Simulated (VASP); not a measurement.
A run of VASP 6.6.1:

Contents of INCAR:

```
SYSTEM = AlSi16C16
PREC = Accurate ; ENCUT = 520
EDIFF = 1E-6 ; ISMEAR = -1
SIGMA = 0.01 ; LREAL = Auto
LASPH = .TRUE. ; NELM = 200
ALGO = Normal ; ISIF = 2
LWAVE = .FALSE. ; LCHARG = .FALSE.
ISPIN = 2 ; MAGMOM = 0 0.01 0.01 0.01 0 0.01 0.01 0 0 0.01 0.01 0 0 0.01 0.05 0 0 0 0.02 0.01 0.04 0 0 0 0 0.01 0 0 0 0 0.02 0 0.01
LORBIT = 11 ; NUPDOWN = 1.0
GGA = PE ; NBANDS = 92
GGA_COMPAT = .FALSE.
```

Contents of KPOINTS:

```
regular mesh
0
G
  1 1 1
  0 0 0
```

POSCAR

```
AlSi16C16
1.0
    6.1879230300      0.0000000600      0.0000000000
   -3.0939615600      5.3588985100      0.0000000000
    0.0000000000      0.0000000000     10.1287833600
Si C Al
16 16 1
Direct
    0.3367025778      0.1636987486      0.9514114043
    0.1681491546      0.3320710378      0.4350300370
   -0.0254556936     -0.0261195464      0.6762666114
   -0.0038108742     -0.0068596186      0.1905283124
    0.3349810013      0.6709225736      0.9534406707
    0.1702868852      0.8384965644      0.4357109678
   -0.0109007652      0.5111727710      0.6792872111
   -0.0028137021      0.5030285599      0.1908408869
    0.8291875556      0.1651936398      0.9535329819
    0.6616619521      0.3298496803      0.4357239999
    0.5028064167     -0.0027552360      0.6833104978
    0.5005745127     -0.0004051262      0.1984101080
    0.8340059847      0.6662742247      0.9525553719
    0.6655130290      0.8346698397      0.4398937011
    0.5262296865      0.5252963763      0.6764226024
    0.5070923277      0.5040593630      0.1905422331
    0.3312844549      0.1693416993      0.7496617047
    0.1670207536      0.3332315375      0.2476832519
    0.0002662894     -0.0002815877      0.4953732173
   -0.0006990924     -0.0017669676      0.0023975239
    0.3301220458      0.6651113048      0.7498617287
    0.1690219250      0.8342229250      0.2508476990
   -0.0014688435      0.5016833208      0.4971316713
   -0.0007672086      0.5009479084      0.0035032835
    0.8348874039      0.1699949996      0.7497536210
    0.6659636220      0.3311678616      0.2508592503
    0.4992357261      0.0008546477      0.4980415535
    0.5006693349     -0.0005299653      0.0075620138
    0.8357766591      0.6645391666      0.7519649428
    0.6657295841      0.8345130910      0.2526248128
    0.5005115932      0.4999422857      0.4954621717
    0.5020569861      0.5010020184      0.0024658440
    0.1672334215      0.3325644228      0.8132485124
```

Potentials or basis: VASP PAW PBE potentials, release 64 (Si, C, Al).

Command:

```sh
$ cat potpaw_PBE.64/Si/POTCAR potpaw_PBE.64/C/POTCAR potpaw_PBE.64/Al/POTCAR > POTCAR
$ mpirun -np 1 vasp_gam > vasp.out
```

Hardware: 1 thread of Intel Xeon 8259CL, on a shared host.

Question: Estimate the wall time of this run.

Answer: Wall time 5.8 min on 1 thread of Intel Xeon 8259CL, on a shared host, peak memory 0.52 GiB. Counts: scf iterations 17, k points 1.
